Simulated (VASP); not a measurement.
A run of VASP 6.6.1 is set up as follows.

File INCAR:

```
  ALGO = Normal
  EDIFF = 1E-6
  ENCUT = 600
  GGA = PE
  GGA_COMPAT = F
  ISIF = 2
  ISMEAR = 0
  LASPH = T
  LCHARG = F
  LREAL = F
  LWAVE = F
  NBANDS = 26
  NELM = 120
  PREC = Accurate
  SIGMA = 0.2
```

KPOINTS

```
k-points
0
Gamma
  3 3 4
```

POSCAR

```
Be2CdTe3
1.0
    7.4635571338      0.0000000000      0.0000000000
   -3.7317785669      6.4636300804      0.0000000000
    0.0000000000      0.0000000000      3.1440236656
Be Cd Te
2 1 3
Direct
    0.3333333333      0.6666666667      0.5000000000
    0.6666666667      0.3333333333      0.5000000000
    0.0000000000      0.0000000000      0.5000000000
    0.0000000000      0.5000000000      0.0000000000
    0.5000000000      0.0000000000      0.0000000000
    0.5000000000      0.5000000000      0.0000000000
```

Potentials or basis: VASP PAW PBE potentials, release 64 (Be, Cd, Te).

The run is started by

```bash
$ cat potpaw_PBE.64/Be/POTCAR potpaw_PBE.64/Cd/POTCAR potpaw_PBE.64/Te/POTCAR > POTCAR
$ mpirun -np 1 vasp_std > vasp.out
```

Question: Predict the pressure.

Answer: 0.4 GPa.

Question: What does it give for the band gap on the k mesh?

Answer: Zero (bands 17 and 18 overlap by 2.19 eV).

Stress tensor (GPa, compression positive):
```
 0.78  0.00  0.00
 0.00  0.78  0.00
 0.00  0.00 -0.39
```

Caveat: the k points lie up to 0.50 Å⁻¹ apart, too coarse for converged energies and pressures of a metal; spin-orbit coupling is left out, which moves the levels of the heavy elements.

Cost: the PBE single point behind this (6 atoms in its input) took 32 s on one MPI rank of Intel Xeon (Emerald Rapids). The host was shared, so the time is rough.
